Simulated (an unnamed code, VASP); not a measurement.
**One calculation of Sc2BiF6, two programs**

```
Sc Bi F
1.0
     4.30262    0.00000    0.00000
     0.00000    4.30262    0.00000
     0.00000    0.00000    9.15225
Sc Bi F
2 1 6
Direct
  0.50000 0.50000 0.36759
  0.50000 0.50000 0.63241
  0.00000 0.00000 0.00000
  0.50000 0.00000 0.00000
  0.50000 0.00000 0.50000
  0.00000 0.50000 0.00000
  0.00000 0.50000 0.50000
  0.00000 0.00000 0.25273
  0.00000 0.00000 0.74727
```

Change from the starting cell: ordered vacancies on the cation sites of perovskite (P4/mmm, No. 123).

Alike in both runs: functional PBE; k mesh 4 × 4 × 2; occupations gaussian, width 0.1 eV; no spin polarisation.

The unnamed code relaxed the structure, and its values are those at the end. VASP's run is a single point on that final structure, the one shown.

|  | VASP | unnamed code |
| --- | --- | --- |
| version | VASP 6.6.1 | unnamed code |
| potentials or method | VASP PAW PBE potentials, release 64 (Sc_sv, Bi_d, F) | scalar-relativistic, plane waves, PAW |
| plane-wave cutoff (eV) | 520 | 420 |
| valence electrons in the cell | 79 | 79 |

|  | VASP | unnamed code | unnamed code less VASP |
| --- | --- | --- | --- |
| gap on the k mesh at the Fermi level (eV) | none | none | - |
| pressure (GPa) | 0.1 | 0.1 | +0.02 |
| rms of the force components (eV/Å) | 0.026 | 0.004 | -0.0212 |

A gap of «none» marks a metal or a gap that the smearing closes. The functional is the same, so the differences come from potentials, cutoffs and numerics.

The k mesh is coarse, so the values compare programs but aren't converged. Neither program's run includes spin-orbit coupling.

Cost of the runs:

|  | unnamed code | VASP |
| --- | --- | --- |
| wall time | 107 s | not given |
| run on | 1 thread | 1 core |
| processor | Intel Xeon at 2.7 GHz | AMD EPYC 7R13 (Zen 3) |
| launch command | `dft run input.yaml --threads 1 --pin off --max-ram 2560MiB --backend cpu --events-out ev --progress --plain --runs-dir out` | `mpirun -np 1 vasp_std > vasp.out` |

Each run was timed once on a host shared with other jobs, which can slow it. The unnamed code's time covers its whole relaxation, of 13 steps. The unnamed code was a development build. These times show the scale of the cost.
